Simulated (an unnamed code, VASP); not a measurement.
Two plane-wave programs on Fe

The input POSCAR:

```
Fe
1.0
    2.4178204650      0.0000000000      0.0000000000
   -1.2089102325      2.0938939445      0.0000000000
    0.0000000000      0.0000000000      3.8161488980
Fe
2
Direct
    0.6666666667      0.3333333333      0.7500000000
    0.3333333333      0.6666666667      0.2500000000
```

INCAR.step1

```
PREC = Accurate
ENCUT = 520
EDIFF = 1E-5
ISMEAR = -1
SIGMA = 0.05
LREAL = False
LASPH = True
NELM = 150
ALGO = Normal
ISIF = 2
LWAVE = True
LCHARG = False
ISPIN = 2
MAGMOM = 3 3
LORBIT = 11
LMAXMIX = 4
GGA = PE
NBANDS = 19
```

INCAR.step2

```
PREC = Accurate
ENCUT = 520
EDIFF = 1E-6
ISMEAR = -1
SIGMA = 0.05
LREAL = False
LASPH = True
NELM = 150
ALGO = Normal
ISIF = 2
LWAVE = False
LCHARG = False
ISPIN = 2
MAGMOM = 3 3
LORBIT = 11
LMAXMIX = 4
GGA = PE
LHFCALC = True
AEXX = 0.25
HFSCREEN = 0.3
PRECFOCK = Normal
ISTART = 1
NBANDS = 19
```

KPOINTS

```
Automatic mesh
0
Gamma
  6 6 4
```

input.yaml

```yaml
crystal:
  lattice:
    - [2.417820465, 0.0, 0.0]
    - [-1.2089102325, 2.0938939445, 0.0]
    - [0.0, 0.0, 3.816148898]
  atoms:
    - { symbol: Fe, position: [0.6666666667, 0.3333333333, 0.75], spin: 3.0 }
    - { symbol: Fe, position: [0.3333333333, 0.6666666667, 0.25], spin: 3.0 }
hamiltonian:
  xc: { exchange: pbe, correlation: pbe, exx: { coeff: 0.25, omega: 0.3 } }
  pseudopotentials: { kind: paw }
magnetization:
  spin_polarized: true
kpoints:
  mp_grid: { grid: [6, 6, 4] }
scf:
  occupations: { method: fermi_dirac, width: 0.05 }
output:
  forces: true
  stress: true
  eigenvalues: true
```

Alike in both runs: task single point; functional PBE-based screened hybrid with a share of 0.25 of exact exchange and HFSCREEN = 0.3; k mesh 6 × 6 × 4; occupations fermi-dirac, width 0.05 eV; collinear spin.

```csv
,VASP,unnamed code
version,VASP 6.6.1,unnamed code
potentials or method,"VASP PAW PBE potentials, release 64 (Fe)",unnamed-code PAW
plane-wave cutoff (eV),520,420
valence electrons in the cell,16,32
```

```tsv
	VASP	unnamed code	unnamed code less VASP
gap on the k mesh at the Fermi level (eV)	none	none	-
net moment per atom (μB)	2.68	2.68	0.000
size of the moment on the site where the two differ most (μB)	2.63	2.79	+0.162
```

VASP's potentials were made for PBE, not for PBE-based screened hybrid. Site moments also hang on the region over which each program counts them. A gap of «none» marks a metal or a gap that the smearing closes. VASP's potentials hold 16 valence electrons a cell and the unnamed code's 32, so a difference there can come from the potentials and not from the codes.

The k mesh is coarse, so the values compare programs but aren't converged. Noted on the unnamed code's run: the magnetic or orbital state may not be the lowest.

Run times:

|  | VASP | unnamed code |
| --- | --- | --- |
| wall time | not given | 39 s |
| run on | 1 core | 2 threads |
| processor | Intel Xeon Platinum 8488C (Sapphire Rapids) | Arm Neoverse V1 |
| launch command | `mpirun -np 1 vasp_std > vasp.out` | `dft run input.yaml --threads 2 --pin off --max-ram 5632MiB --backend cpu --events-out ev --progress --plain --runs-dir out` |

Each run was timed once on a host shared with other jobs, which can slow it. A run may also have computed things that aren't shown. The unnamed code was a development build.
